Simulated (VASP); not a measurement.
Set up this calculation in VASP 6.6.1, as the native input.

- Task: single point
- Functional: PBE
- Dispersion: D3(BJ)
- Potentials or basis: VASP PAW PBE potentials, release 64 (W_sv, Te)
- Cutoff: 400 eV
- k mesh: 9 × 9 × 1
- Occupations: gaussian, width 0.02 eV
- Spin: no spin polarisation
- Dipole correction: yes
- Further INCAR settings: ALGO = Normal; EDIFF = 1e-06; NBANDS = 20; NELMDL = -8

The structure of Te2W lies in POSCAR:

```
Te2W
1.0
    3.5680000000      0.0000000000      0.0000000000
   -1.7840000000      3.0899786407      0.0000000000
    0.0000000000      0.0000000000     32.0000000000
W Te
1 2
Direct
    0.0000000000      0.0000000000      0.5000000000
    0.3333333333      0.6666666667      0.5545312500
    0.3333333333      0.6666666667      0.4454687500
```

The input as run:

INCAR

```
SYSTEM = Te2W
ALGO     = Normal         ! electronic algorithm
DIPOL    = 0.5 0.5 0.500
EDIFF    = 1E-6           ! SCF threshold, eV
ENCUT    = 400            ! plane-wave cutoff, eV
GGA      = PE             ! functional
GGA_COMPAT= .False.      
IDIPOL   = 3            
ISIF     = 2              ! what is computed and relaxed
ISMEAR   = 0              ! smearing method
IVDW     = 12             ! dispersion correction
LASPH    = .True.         ! aspherical terms in the spheres
LCHARG   = .True.         ! write CHGCAR
LDIPOL   = .True.       
LELF     = .True.         ! ELF
LREAL    = .False.        ! projectors in reciprocal space
LVACPOTAV= .True.       
LVHAR    = .True.       
LWAVE    = .False.        ! write WAVECAR
NBANDS   = 20             ! bands
NELM     = 120            ! most SCF steps
NELMDL   = -8           
PREC     = Accurate       ! precision mode
SIGMA    = 0.02           ! smearing width, eV
```

KPOINTS

```
k-points
0
Gamma
  9 9 1
  0 0 0
```

Potentials or basis: VASP PAW PBE potentials, release 64 (W_sv, Te).

Command:

```bash
$ cat potpaw_PBE.64/W_sv/POTCAR potpaw_PBE.64/Te/POTCAR > POTCAR
$ mpirun -np 1 vasp_std > vasp.out
```

It gave:

| Quantity | Value |
| --- | --- |
| Largest force | 0.901 eV/Å |
| Band gap on the k mesh | 0.91 eV |
| Dispersion energy per atom | -0.383 eV |
| Ionisation potential of the upper face | 4.85 eV |

Caveat: spin-orbit coupling is left out, which moves the levels of the heavy elements.

Run time: 93 s on 1 thread of Intel Xeon 8481C, with other jobs on the host, peak memory 0.35 GiB.
